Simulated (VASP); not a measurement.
Input of a VASP 6.6.1 run:

The input INCAR:

```
SYSTEM = Ge
ALGO     = Normal         ! electronic algorithm
DIPOL    = 0.5 0.5 0.500
EDIFF    = 1E-6           ! SCF threshold, eV
ENCUT    = 410            ! plane-wave cutoff, eV
GGA      = CA             ! functional
GGA_COMPAT= .False.      
IDIPOL   = 3            
ISIF     = 2              ! what is computed and relaxed
ISMEAR   = 0              ! smearing method
LASPH    = .True.         ! aspherical terms in the spheres
LCHARG   = .False.        ! write CHGCAR
LDIPOL   = .True.       
LREAL    = .False.        ! projectors in reciprocal space
LWAVE    = .False.        ! write WAVECAR
NBANDS   = 21             ! bands
NELM     = 120            ! most SCF steps
NELMDL   = -8           
PREC     = Accurate       ! precision mode
SIGMA    = 0.1            ! smearing width, eV
```

File KPOINTS:

```
k-points
0
Gamma
  12 12 1
  0 0 0
```

The input POSCAR:

```
Ge
1.0
    4.0850000000      0.0000000000      0.0000000000
   -2.0425000000      3.5377137745      0.0000000000
    0.0000000000      0.0000000000     28.0000000000
Ge
2
Direct
    0.3333333333      0.6666666667      0.5178571429
    0.6666666667      0.3333333333      0.4821428571
```

Potentials or basis: VASP PAW LDA potentials, release 64 (Ge_d).

The run is started by

```sh
$ cat potpaw_LDA.64/Ge_d/POTCAR > POTCAR
$ mpirun -np 1 vasp_std > vasp.out
```

(1) Predict the band gap on the k mesh.

(2) Predict the largest force.

Answers

(1) zero (bands 14 and 15 overlap by 0.50 eV).

(2) 1.633 eV/Å.

Timing: the LDA single point behind this (2 atoms in its input) took 3.3 min of wall time on one MPI rank of Intel Xeon 8481C. The host was shared with other jobs.
